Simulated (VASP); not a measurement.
# SrB (Pm-3m) in VASP: further runs, part 2 of 2

VASP 6.6.1.

## 3. Single point, PBE

This run uses another cell than the first one, of 21.65 Å³/atom.

File INCAR:

```
SYSTEM = SrB
ALGO = Normal ; EDIFF = 1E-6
ENCUT = 500 ; GGA = PE
GGA_COMPAT = .False. ; ISIF = 2
ISMEAR = 0 ; LASPH = .True.
LCHARG = .False. ; LREAL = .False.
LWAVE = .False. ; NBANDS = 14
NELM = 120 ; PREC = Accurate
SIGMA = 0.1
```

File KPOINTS:

```
k-points
0
Gamma
  6 6 6
  0 0 0
```

File POSCAR:

```
SrB
1.0
    3.5113700234      0.0000000000      0.0000000000
    0.0000000000      3.5113700234      0.0000000000
    0.0000000000      0.0000000000      3.5113700234
Sr B
1 1
Direct
    0.0000000000      0.0000000000      0.0000000000
    0.5000000000      0.5000000000      0.5000000000
```

Potentials or basis: VASP PAW PBE potentials, release 64 (Sr_sv, B).

Run with:

```sh
> cat potpaw_PBE.64/Sr_sv/POTCAR potpaw_PBE.64/B/POTCAR > POTCAR
> mpirun -np 1 vasp_std > vasp.out
```

OUTCAR:

```text
SYSTEM = SrB
   EDIFF = 1E-6
   ENCUT = 500
   GGA = PE
   ISIF = 2
   ISMEAR = 0
   LASPH = .True.
   LREAL = .False.
   NELM = 120
   PREC = Accurate

 ion  position               nearest neighbor table
   1  0.000  0.000  0.000-   2 3.04   2 3.04   2 3.04   2 3.04   2 3.04   2 3.04   2 3.04   2 3.04

   2  0.500  0.500  0.500-   1 3.04   1 3.04   1 3.04   1 3.04   1 3.04   1 3.04   1 3.04   1 3.04

  LATTYP: Found a simple cubic cell.
 ALAT       =     3.5113700234

  Lattice vectors:

 A1 = (   3.5113700234,   0.0000000000,   0.0000000000)
 A2 = (   0.0000000000,   3.5113700234,   0.0000000000)
 A3 = (   0.0000000000,   0.0000000000,   3.5113700234)

Analysis of symmetry for initial positions (statically):
=====================================================================
 Subroutine PRICEL returns:
 Original cell was already a primitive cell.

 Routine SETGRP: Setting up the symmetry group for a
 simple cubic supercell.

 Subroutine GETGRP returns: Found 48 space group operations
 (whereof 48 operations were pure point group operations)
 out of a pool of 48 trial point group operations.

The static configuration has the point symmetry O_h .

Analysis of symmetry for dynamics (positions and initial velocities):
=====================================================================
 Subroutine PRICEL returns:
 Original cell was already a primitive cell.

 Routine SETGRP: Setting up the symmetry group for a
 simple cubic supercell.

 Subroutine GETGRP returns: Found 48 space group operations
 (whereof 48 operations were pure point group operations)
 out of a pool of 48 trial point group operations.

The dynamic configuration has the point symmetry O_h .

 Subroutine INISYM returns: Found 48 space group operations
 (whereof 48 operations are pure point group operations),
 and found     1 'primitive' translations

----------------------------------------------------------------------------------------

                                     Primitive cell

  volume of cell :      43.2942

  direct lattice vectors                    reciprocal lattice vectors
     3.511370023  0.000000000  0.000000000     0.284789126  0.000000000  0.000000000
     0.000000000  3.511370023  0.000000000     0.000000000  0.284789126  0.000000000
     0.000000000  0.000000000  3.511370023     0.000000000  0.000000000  0.284789126

  length of vectors
     3.511370023  3.511370023  3.511370023     0.284789126  0.284789126  0.284789126

  position of ions in fractional coordinates (direct lattice)
     0.000000000  0.000000000  0.000000000
     0.500000000  0.500000000  0.500000000

  ion indices of the primitive-cell ions
   primitive index   ion index
                 1           1
                 2           2

----------------------------------------------------------------------------------------

 KPOINTS: k-points

Automatic generation of k-mesh.
 Grid dimensions read from file:
[... 24 lines left out ...]
  0.333333  0.000000  0.000000      6.000000
  0.500000  0.000000  0.000000      3.000000
  0.166667  0.166667  0.000000     12.000000
  0.333333  0.166667  0.000000     24.000000
[... 12 lines left out ...]
  0.500000  0.500000  0.333333      6.000000
  0.500000  0.500000  0.500000      1.000000
   k-points           NKPTS =     20   k-points in BZ     NKDIM =     20   number of bands    NBANDS=     14
   number of dos      NEDOS =    301   number of ions     NIONS =      2
   total plane-waves  NPLWV =  21952
   dimension x,y,z NGX =    28 NGY =   28 NGZ =   28
   dimension x,y,z NGXF=    56 NGYF=   56 NGZF=   56
   ions per type =               1   1
   NGX,Y,Z   is equivalent  to a cutoff of  13.26, 13.26, 13.26 a.u.
   NGXF,Y,Z  is equivalent  to a cutoff of  26.51, 26.51, 26.51 a.u.
 SYSTEM =  SrB
   PREC   = accura    normal or accurate (medium, high low for compatibility)
   ISTART =      0    job   : 0-new  1-cont  2-samecut
   ICHARG =      2    charge: 1-file 2-atom 10-const
   ISPIN  =      1    spin polarized calculation?
   LNONCOLLINEAR =      F non collinear calculations
   LSORBIT =      F    spin-orbit coupling
   LASPH  =      T    aspherical Exc in radial PAW
   ENCUT  =  500.0 eV  36.75 Ry    6.06 a.u.   6.40  6.40  6.40*2*pi/ulx,y,z
   NELM   =    120;   NELMIN=  2; NELMDL= -5     # of ELM steps
   EDIFF  = 0.1E-05   stopping-criterion for ELM
   LREAL  =      F    real-space projection
   EDIFFG = 0.1E-04   stopping-criterion for IOM
   NSW    =      0    number of steps for IOM
   IBRION =     -1    ionic relax: 0-MD 1-quasi-New 2-CG
   NFREE  =      0    steps in history (QN), initial steepest desc. (CG)
   ISIF   =      2    stress and relaxation
   ISYM   =      2    0-nonsym 1-usesym 2-fastsym
   POTIM  = 0.5000    time-step for ionic-motion
   TEBEG  =    0.0;   TEEND  =   0.0 temperature during run
   PSTRESS=    0.0 pullay stress
   NELECT =      13.0000    total number of electrons
   NUPDOWN=      -1.0000    fix difference up-down
   EMIN   =  10.00;   EMAX   =-10.00  energy-range for DOS
   EFERMI =   0.00;   METHOD = LEGACY
   ISMEAR =     0;   SIGMA  =   0.10  broadening in eV -4-tet -1-fermi 0-gaus
   EFERMI_NEDOS =   21; number of points for ismear=-14 and -15
   IALGO  =     38    algorithm
   IMIX   =      4    mixing-type and parameters
     AMIX     =   0.40;   BMIX     =  1.00
     AMIX_MAG =   1.60;   BMIX_MAG =  1.00
  volume/ion in A,a.u.               =      21.65       146.08
  Fermi-wavevector in a.u.,A,eV,Ry     =   1.096258  2.071627 16.351225  1.201781
  Thomas-Fermi vector in A             =   2.232596
   LORBIT       =      0    0 simple, 1 ext, 2 COOP (PROOUT), +10 PAW based schemes
   GGA     = PE    functional components
   LHFCALC =     F    Hartree Fock is set to
   AEXX    =    0.0000 exact exchange contribution
   IVDW    =     0    specifies the selected vdW correction
   LEPSILON=     F    determine dielectric tensor
   LRPA    =     F    only Hartree local field effects (RPA)
 non-spin polarized calculation
 Gauss-broadening in eV      SIGMA  =   0.10
  energy-cutoff  :      500.00
  volume of cell :       43.29
 maximum number of plane-waves:      1120
 NGX is ok and might be reduce to    28
   NGX = 13   NGY = 13   NGZ = 13

 number of electron      12.9999999 magnetization

 Free energy of the ion-electron system (eV)
  ---------------------------------------------------
  ext. energy  EPLUGINS =         0.00000000
  ---------------------------------------------------
  free energy    TOTEN  =        -6.46569477 eV

  energy without entropy =       -6.45576629  energy(sigma->0) =       -6.46073053

 E-fermi :   2.9359     XC(G=0):  -9.4876

 val. band max:        2.8747003237   @ k =   0.5000   0.3333   0.3333
 cond. band min:       2.9367155206   @ k =   0.5000   0.1667   0.1667
 fundamental gap:      0.0620151969
 Fermi energy:         2.9359441341

 k-point     1 :       0.0000    0.0000    0.0000
  band No.  band energies     occupation
      1     -32.0416      2.00000
      2     -13.8037      2.00000
      3     -13.8037      2.00000
      4     -13.8037      2.00000
      5      -4.3550      2.00000
      6       4.3919      0.00000
      7       4.3919      0.00000
      8       4.9856      0.00000
      9       4.9856      0.00000
     10       4.9856      0.00000
     11       9.4897      0.00000
     12      10.0657      0.00000
     13      10.0657      0.00000
     14      10.0657      0.00000
[... 309 lines left out ...]
      1     -31.8709      2.00000
      2     -14.2734      2.00000
      3     -14.2734      2.00000
      4     -14.2734      2.00000
      5      -0.8556      2.00000
      6       0.9422      2.00000
      7       0.9422      2.00000
      8       0.9422      2.00000
      9      10.3700      0.00000
     10      10.3700      0.00000
     11      10.3700      0.00000
     12      11.8370      0.00000
     13      11.8370      0.00000
     14      11.8370      0.00000

------------------------ aborting loop because EDIFF is reached ----------------------------------------

  FORCE on cell =-STRESS in cart. coord.  units (eV):
  Direction    XX          YY          ZZ          XY          YZ          ZX
  --------------------------------------------------------------------------------------
  -------------------------------------------------------------------------------------
  Total        0.0291371      0.0291371      0.0291371      0.0000000     -0.0000000      0.0000000
  in kB        1.0782697      1.0782697      1.0782697      0.0000000     -0.0000000      0.0000000
  external PRESSURE =       1.0782697 kB  Pullay stress =       0.0000000 kB

 VOLUME and BASIS-vectors are now :
 -----------------------------------------------------------------------------
  energy-cutoff  :      500.00
  volume of cell :       43.29
      direct lattice vectors                 reciprocal lattice vectors
     3.511370023  0.000000000  0.000000000     0.284789126  0.000000000  0.000000000
     0.000000000  3.511370023  0.000000000     0.000000000  0.284789126  0.000000000
     0.000000000  0.000000000  3.511370023     0.000000000  0.000000000  0.284789126

 POSITION                                       TOTAL-FORCE (eV/Angst)
 -----------------------------------------------------------------------------------
      0.00000      0.00000      0.00000         0.000000      0.000000      0.000000
      1.75569      1.75569      1.75569         0.000000      0.000000      0.000000
 -----------------------------------------------------------------------------------
    total drift:                               -0.000000      0.000000     -0.000000

  FREE ENERGIE OF THE ION-ELECTRON SYSTEM (eV)
  ---------------------------------------------------
  free  energy   TOTEN  =        -6.4656947704 eV

  energy  without entropy=       -6.4557662885  energy(sigma->0) =       -6.46073053
```

stdout:

```text
POSCAR found type information on POSCAR SrB
 POSCAR found :  2 types and       2 ions
 scaLAPACK will be used
 LDA part: xc-table for (Slater+PW92), standard interpolation
 POSCAR, INCAR and KPOINTS ok, starting setup
 FFT: planning ... GRIDC
 FFT: planning ... GRID_SOFT
 FFT: planning ... GRID
 WAVECAR not read
 entering main loop
```

Run time: 26 s. Hardware: 1 thread of Intel Xeon 8481C, shared host; peak memory 0.15 GiB.

Results:

```
Free energy            : -6.4657 eV
Pressure               : 0.1 GPa
Band gap on the k mesh : zero (an odd number of electrons rules out a gap without spin polarisation)
```

Caveat: an odd number of electrons without spin polarisation forces a metal; a magnetic or distorted state may lie lower.

The gap in the log of VASP goes by the Fermi energy; the results here count the filled bands.